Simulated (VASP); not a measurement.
Wanted: the native input for a VASP 6.6.1 run.

```
Task                   : single point
Functional             : PBE
Potentials or basis    : VASP PAW PBE potentials, release 64 (B, P)
Cutoff                 : 500 eV
k mesh                 : 8 × 6 × 8
Occupations            : gaussian, width 0.02 eV
Spin                   : no spin polarisation
Dipole correction      : no
Further INCAR settings : ALGO = Normal; EDIFF = 1e-06; NBANDS = 16
```

The structure of BP lies in POSCAR:

```
BP
1.0
    3.2160327060      0.0000000000      0.0000000000
    0.0000000000      4.5481570196      0.0000000000
    0.0000000000      0.0000000000      3.2160327198
B P
2 2
Direct
    0.0000000000      0.0000000000      0.0000000000
    0.5000000000      0.5000000000      0.5000121000
    0.5000000000      0.2500000000      0.0000000000
    0.0000000000      0.7500000000      0.5000121000
```

These files were run (other wordings do the same):

INCAR

```
ALGO     = Normal         # electronic algorithm
EDIFF    = 1E-6           # SCF threshold, eV
ENCUT    = 500            # plane-wave cutoff, eV
GGA      = PE             # functional
GGA_COMPAT= False        
ISIF     = 2              # what is computed and relaxed
ISMEAR   = 0              # smearing method
LASPH    = True           # aspherical terms in the spheres
LCHARG   = False          # write CHGCAR
LREAL    = False          # projectors in reciprocal space
LWAVE    = False          # write WAVECAR
NBANDS   = 16             # bands
NELM     = 120            # most SCF steps
PREC     = Accurate       # precision mode
SIGMA    = 0.02           # smearing width, eV
```

KPOINTS

```
k-points
0
Gamma
  8 6 8
```

Potentials or basis: VASP PAW PBE potentials, release 64 (B, P).

Command:

```console
$ cat potpaw_PBE.64/B/POTCAR potpaw_PBE.64/P/POTCAR > POTCAR
$ mpirun -np 1 vasp_std > vasp.out
```

Results of the run:

| Item | Value |
| --- | --- |
| Pressure | -0.2 GPa |
| Band gap on the k mesh | 1.24 eV |

Run time: 36 s on 1 thread of Intel Xeon 8481C, on a shared host, peak memory 0.19 GiB.
